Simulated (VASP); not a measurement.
# Na (I4/mmm) in VASP: notebook

Na is run at these levels: PBE; tasks: single point, relaxation of cell and atoms.

Program: VASP 6.6.1. These are calculated values, not measurements. Logs are shortened: lines on timing, memory, paths and dates and some standing lists are left out, and cuts for length are marked.

### 1 The cell of the first run

Symmetry: I4/mmm, No. 139, tetragonal system. The conventional cell has a = 3.452 Å, b = 3.452 Å, c = 3.228 Å, α = 90.00°, β = 90.00°, γ = 90.00°. Within 3.9 Å of Na (site symmetry 4/mmm) lie 14 Na at 2.93 to 3.45 Å.

### 2 Single point, PBE

File INCAR:

```
SYSTEM = Na
PREC = Accurate ; ENCUT = 500
EDIFF = 1E-6 ; ISMEAR = 0
SIGMA = 0.1 ; LREAL = .FALSE.
LASPH = .TRUE. ; NELM = 120
ALGO = Normal ; ISIF = 2
LWAVE = .FALSE. ; LCHARG = .FALSE.
GGA = PE ; NBANDS = 10
GGA_COMPAT = .FALSE.
```

File KPOINTS:

```
Automatic mesh
0
G
  8 8 8
  0 0 0
```

File POSCAR:

```
Na
1.0
   -1.7260576116      1.7260576116      1.6137866414
    1.7260576116     -1.7260576116      1.6137866414
    1.7260576116      1.7260576116     -1.6137866414
Na
1
Direct
    0.0000000000      0.0000000000      0.0000000000
```

Potentials or basis: VASP PAW PBE potentials, release 64 (Na_pv).

Command:

```sh
$ cat potpaw_PBE.64/Na_pv/POTCAR > POTCAR
$ mpirun -np 1 vasp_std > vasp.out
```

OUTCAR:

```text
SYSTEM = Na
   PREC = Accurate
   ENCUT = 500
   EDIFF = 1E-6
   ISMEAR = 0
   LREAL = .FALSE.
   LASPH = .TRUE.
   NELM = 120
   ISIF = 2
   GGA = PE

 ion  position               nearest neighbor table
   1  0.000  0.000  0.000-

  LATTYP: Found a body centered tetragonal cell.
 ALAT       =     3.4521152232
 C/A-ratio  =     0.9349552591

  Lattice vectors:

 A1 = (  -1.7260576116,   1.7260576116,   1.6137866414)
 A2 = (   1.7260576116,  -1.7260576116,   1.6137866414)
 A3 = (   1.7260576116,   1.7260576116,  -1.6137866414)

Analysis of symmetry for initial positions (statically):
=====================================================================
 Subroutine PRICEL returns:
 Original cell was already a primitive cell.

 Routine SETGRP: Setting up the symmetry group for a
 body centered tetragonal supercell.

 Subroutine GETGRP returns: Found 16 space group operations
 (whereof 16 operations were pure point group operations)
 out of a pool of 16 trial point group operations.

The static configuration has the point symmetry D_4h.

Analysis of symmetry for dynamics (positions and initial velocities):
=====================================================================
 Subroutine PRICEL returns:
 Original cell was already a primitive cell.

 Routine SETGRP: Setting up the symmetry group for a
 body centered tetragonal supercell.

 Subroutine GETGRP returns: Found 16 space group operations
 (whereof 16 operations were pure point group operations)
 out of a pool of 16 trial point group operations.

The dynamic configuration has the point symmetry D_4h.

 Subroutine INISYM returns: Found 16 space group operations
 (whereof 16 operations are pure point group operations),
 and found     1 'primitive' translations

----------------------------------------------------------------------------------------

                                     Primitive cell

  volume of cell :      19.2317

  direct lattice vectors                    reciprocal lattice vectors
    -1.726057612  1.726057612  1.613786641     0.000000000  0.289677469  0.309830300
     1.726057612 -1.726057612  1.613786641     0.289677469  0.000000000  0.309830300
     1.726057612  1.726057612 -1.613786641     0.289677469  0.289677469  0.000000000

  length of vectors
     2.926235992  2.926235992  2.926235992     0.424155456  0.424155456  0.409665805

  position of ions in fractional coordinates (direct lattice)
     0.000000000  0.000000000  0.000000000

  ion indices of the primitive-cell ions
   primitive index   ion index
                 1           1

----------------------------------------------------------------------------------------

 KPOINTS: Automatic mesh

Automatic generation of k-mesh.
 Grid dimensions read from file:
 generate k-points for:    8    8    8

 Generating k-lattice:

  Cartesian coordinates                     Fractional coordinates (reciprocal lattice)
     0.000000000  0.036209684  0.038728788     0.125000000  0.000000000  0.000000000
     0.036209684  0.000000000  0.038728788     0.000000000  0.125000000  0.000000000
     0.036209684  0.036209684  0.000000000     0.000000000  0.000000000  0.125000000

  Length of vectors
     0.053019432  0.053019432  0.051208226

  Shift w.r.t. Gamma in fractional coordinates (k-lattice)
     0.000000000  0.000000000  0.000000000

 Subroutine IBZKPT returns following result:
 ===========================================

 Found     59 irreducible k-points:

 Following reciprocal coordinates:
            Coordinates               Weight
  0.000000  0.000000  0.000000      1.000000
  0.125000  0.000000  0.000000      8.000000
  0.250000  0.000000  0.000000      8.000000
  0.375000  0.000000 -0.000000      8.000000
  0.500000  0.000000  0.000000      4.000000
  0.125000  0.125000  0.000000      8.000000
[... 16 lines left out ...]
  0.250000  0.125000  0.125000     16.000000
  0.375000  0.125000  0.125000      8.000000
 [... further k-points ...]
   k-points           NKPTS =     59   k-points in BZ     NKDIM =     59   number of bands    NBANDS=     10
   number of dos      NEDOS =    301   number of ions     NIONS =      1
   total plane-waves  NPLWV =  13824
   dimension x,y,z NGX =    24 NGY =   24 NGZ =   24
   dimension x,y,z NGXF=    48 NGYF=   48 NGZF=   48
   ions per type =               1
   NGX,Y,Z   is equivalent  to a cutoff of  13.63, 13.63, 13.63 a.u.
   NGXF,Y,Z  is equivalent  to a cutoff of  27.27, 27.27, 27.27 a.u.
 SYSTEM =  Na
   PREC   = accura    normal or accurate (medium, high low for compatibility)
   ISTART =      0    job   : 0-new  1-cont  2-samecut
   ICHARG =      2    charge: 1-file 2-atom 10-const
   ISPIN  =      1    spin polarized calculation?
   LNONCOLLINEAR =      F non collinear calculations
   LSORBIT =      F    spin-orbit coupling
   LASPH  =      T    aspherical Exc in radial PAW
   ENCUT  =  500.0 eV  36.75 Ry    6.06 a.u.   5.34  5.34  5.34*2*pi/ulx,y,z
   NELM   =    120;   NELMIN=  2; NELMDL= -5     # of ELM steps
   EDIFF  = 0.1E-05   stopping-criterion for ELM
   LREAL  =      F    real-space projection
   EDIFFG = 0.1E-04   stopping-criterion for IOM
   NSW    =      0    number of steps for IOM
   IBRION =     -1    ionic relax: 0-MD 1-quasi-New 2-CG
   NFREE  =      0    steps in history (QN), initial steepest desc. (CG)
   ISIF   =      2    stress and relaxation
   ISYM   =      2    0-nonsym 1-usesym 2-fastsym
   POTIM  = 0.5000    time-step for ionic-motion
   TEBEG  =    0.0;   TEEND  =   0.0 temperature during run
   PSTRESS=    0.0 pullay stress
   NELECT =       7.0000    total number of electrons
   NUPDOWN=      -1.0000    fix difference up-down
   EMIN   =  10.00;   EMAX   =-10.00  energy-range for DOS
   EFERMI =   0.00;   METHOD = LEGACY
   ISMEAR =     0;   SIGMA  =   0.10  broadening in eV -4-tet -1-fermi 0-gaus
   EFERMI_NEDOS =   21; number of points for ismear=-14 and -15
   IALGO  =     38    algorithm
   IMIX   =      4    mixing-type and parameters
     AMIX     =   0.40;   BMIX     =  1.00
     AMIX_MAG =   1.60;   BMIX_MAG =  1.00
  volume/ion in A,a.u.               =      19.23       129.78
  Fermi-wavevector in a.u.,A,eV,Ry     =   1.168876  2.208856 18.589262  1.366272
  Thomas-Fermi vector in A             =   2.305357
   LORBIT       =      0    0 simple, 1 ext, 2 COOP (PROOUT), +10 PAW based schemes
   GGA     = PE    functional components
   LHFCALC =     F    Hartree Fock is set to
   AEXX    =    0.0000 exact exchange contribution
   IVDW    =     0    specifies the selected vdW correction
   LEPSILON=     F    determine dielectric tensor
   LRPA    =     F    only Hartree local field effects (RPA)
 non-spin polarized calculation
 Gauss-broadening in eV      SIGMA  =   0.10
  energy-cutoff  :      500.00
  volume of cell :       19.23
 maximum number of plane-waves:       505
 NGX is ok and might be reduce to    24
   NGX = 11   NGY = 11   NGZ = 11

 number of electron       6.9999997 magnetization

 Free energy of the ion-electron system (eV)
  ---------------------------------------------------
  ext. energy  EPLUGINS =         0.00000000
  ---------------------------------------------------
  free energy    TOTEN  =        -0.73453359 eV

  energy without entropy =       -0.73051115  energy(sigma->0) =       -0.73252237

 E-fermi :   3.1967     XC(G=0):  -8.5143

 val. band max:        3.1935640806   @ k =  -0.3750   0.3750   0.2500
 cond. band min:       3.2138222317   @ k =   0.5000   0.3750   0.0000
 fundamental gap:      0.0202581512
 Fermi energy:         3.1967431529

 k-point     1 :       0.0000    0.0000    0.0000
  band No.  band energies     occupation
      1     -21.7070      2.00000
      2     -21.7043      2.00000
      3     -21.7043      2.00000
      4      -1.8547      2.00000
      5      18.7174      0.00000
      6      20.3244      0.00000
      7      20.3244      0.00000
      8      20.5117      0.00000
      9      21.7522      0.00000
     10      21.7522      0.00000

 k-point     2 :       0.1250    0.0000    0.0000
  band No.  band energies     occupation
      1     -21.7513      2.00000
      2     -21.7175      2.00000
      3     -21.7071      2.00000
      4      -1.3997      2.00000
      5      16.4859      0.00000
      6      17.3476      0.00000
      7      19.2447      0.00000
      8      19.2448      0.00000
      9      20.9762      0.00000
     10      23.9956      0.00000

 k-point     3 :       0.2500    0.0000    0.0000
  band No.  band energies     occupation
      1     -21.8582      2.00000
      2     -21.7495      2.00000
      3     -21.7110      2.00000
      4      -0.0809      2.00000
      5      12.0110      0.00000
      6      15.4865      0.00000
      7      17.7333      0.00000
      8      18.3396      0.00000
      9      20.5332      0.00000
     10      24.9686      0.00000

 k-point     4 :       0.3750    0.0000   -0.0000
  band No.  band energies     occupation
      1     -21.9611      2.00000
      2     -21.7813      2.00000
      3     -21.7150      2.00000
      4       1.9889      2.00000
      5       8.1151      0.00000
      6      14.2916      0.00000
      7      16.8472      0.00000
      8      17.7638      0.00000
      9      19.7238      0.00000
     10      26.1998      0.00000
[... 222 lines left out ...]
 k-point    22 :       0.1250    0.1250    0.1250
  band No.  band energies     occupation
      1     -21.8988      2.00000
      2     -21.7468      2.00000
      3     -21.7342      2.00000
      4       0.7091      2.00000
      5      11.4574      0.00000
      6      12.0400      0.00000
      7      16.0081      0.00000
      8      22.3268      0.00000
      9      23.2345      0.00000
     10      24.3950      0.00000

 k-point    23 :       0.2500    0.1250    0.1250
  band No.  band energies     occupation
      1     -21.9468      2.00000
      2     -21.7898      2.00000
      3     -21.7514      2.00000
      4       2.7215      2.00000
      5       8.5563      0.00000
      6      10.5135      0.00000
      7      14.4638      0.00000
      8      22.1755      0.00000
      9      23.6039      0.00000
     10      26.9469      0.00000

 k-point    24 :       0.3750    0.1250    0.1250
  band No.  band energies     occupation
      1     -21.9588      2.00000
      2     -21.8177      2.00000
      3     -21.7556      2.00000
      4       4.9519      0.00000
      5       5.8532      0.00000
      6      10.1536      0.00000
      7      13.9622      0.00000
      8      21.8950      0.00000
      9      23.6185      0.00000
     10      27.7600      0.00000

 [... further k-points ...]

------------------------ aborting loop because EDIFF is reached ----------------------------------------

  FORCE on cell =-STRESS in cart. coord.  units (eV):
  Direction    XX          YY          ZZ          XY          YZ          ZX
  --------------------------------------------------------------------------------------
  -------------------------------------------------------------------------------------
  Total        2.0723759      2.0723759      2.0294705      0.0000000      0.0000000     -0.0000000
  in kB      172.6483483    172.6483483    169.0739242      0.0000000      0.0000000     -0.0000000
  external PRESSURE =     171.4568736 kB  Pullay stress =       0.0000000 kB

 VOLUME and BASIS-vectors are now :
 -----------------------------------------------------------------------------
  energy-cutoff  :      500.00
  volume of cell :       19.23
      direct lattice vectors                 reciprocal lattice vectors
    -1.726057612  1.726057612  1.613786641     0.000000000  0.289677469  0.309830300
     1.726057612 -1.726057612  1.613786641     0.289677469  0.000000000  0.309830300
     1.726057612  1.726057612 -1.613786641     0.289677469  0.289677469  0.000000000

 POSITION                                       TOTAL-FORCE (eV/Angst)
 -----------------------------------------------------------------------------------
      0.00000      0.00000      0.00000        -0.000000     -0.000000     -0.000000
 -----------------------------------------------------------------------------------
    total drift:                               -0.000000      0.000000      0.000000

  FREE ENERGIE OF THE ION-ELECTRON SYSTEM (eV)
  ---------------------------------------------------
  free  energy   TOTEN  =        -0.7345335934 eV

  energy  without entropy=       -0.7305111479  energy(sigma->0) =       -0.73252237
```

It took 12 s on 1 thread of Intel Xeon 8259CL, shared host; peak memory 0.13 GiB.

Results:

```yaml
Free_energy: -0.7345 eV
Pressure: 17.1 GPa
Band_gap_on_the_k_mesh: zero (an odd number of electrons rules out a gap without spin polarisation)
```

Stress tensor (GPa, compression positive):
```
17.26  0.00  0.00
 0.00 17.26  0.00
 0.00  0.00 16.91
```

Levels at points of the mesh, in eV from the Fermi level:
| k point | band 1 | band 2 | band 3 | band 4 | band 5 | band 6 | band 7 | band 8 |
| --- | --- | --- | --- | --- | --- | --- | --- | --- |
| (0.00, 0.00, 0.00) | -24.90 | -24.90 | -24.90 | -5.05 | 15.52 | 17.13 | 17.13 | 17.31 |
| (0.50, 0.00, 0.00) | -25.20 | -24.99 | -24.91 | 1.13 | 1.99 | 10.69 | 13.36 | 14.37 |
| (0.50, 0.50, 0.00) | -25.20 | -24.98 | -24.90 | 0.69 | 1.67 | 12.04 | 14.52 | 15.86 |
| (0.50, 0.50, 0.50) | -25.11 | -25.11 | -25.07 | 4.94 | 5.81 | 7.12 | 7.12 | 8.97 |

Caveat: the cell stands under pressure.

### 3 Single point, PBE

This run uses another cell than the first one, of 37.03 Å³/atom.

File INCAR:

```
SYSTEM = Na
PREC = Accurate
ENCUT = 500
EDIFF = 1E-6
ISMEAR = 0
SIGMA = 0.1
LREAL = .False.
LASPH = .True.
NELM = 120
ALGO = Normal
ISIF = 2
LWAVE = .False.
LCHARG = .False.
GGA = PE
NBANDS = 10
GGA_COMPAT = .False.
```

File KPOINTS:

```
Automatic mesh
0
Gamma
  8 8 8
  0 0 0
```

File POSCAR:

```
Na
1.0
   -2.1565761271      2.1565761271      1.9903181639
    2.1565761271     -2.1565761271      1.9903181639
    2.1565761271      2.1565761271     -1.9903181639
Na
1
Direct
    0.0000000000      0.0000000000      0.0000000000
```

Potentials or basis: VASP PAW PBE potentials, release 64 (Na_pv).

Command:

```sh
$ cat potpaw_PBE.64/Na_pv/POTCAR > POTCAR
$ mpirun -np 1 vasp_std > vasp.out
```

Run time: 33 s. Hardware: 1 thread of Intel Xeon 8259CL, shared host; peak memory 0.15 GiB.

The run converged. Its results:

* Free energy: -1.3036 eV
* Pressure: 0.0 GPa
* Band gap on the k mesh: zero (an odd number of electrons rules out a gap without spin polarisation)

Levels at points of the mesh, in eV from the Fermi level:
```tsv
k point	band 1	band 2	band 3	band 4	band 5	band 6	band 7
(0.00, 0.00, 0.00)	-24.92	-24.92	-24.92	-3.30	10.93	12.14	12.19
(0.50, 0.00, 0.00)	-24.95	-24.93	-24.92	0.85	1.34	7.88	8.83
(0.50, 0.50, 0.00)	-24.95	-24.93	-24.92	0.55	0.96	8.94	9.89
(0.50, 0.50, 0.50)	-24.95	-24.95	-24.94	4.18	4.44	4.44	4.73
```

(Part 1 of 2 ends here.)

The gap in the log of VASP goes by the Fermi energy; the results here count the filled bands.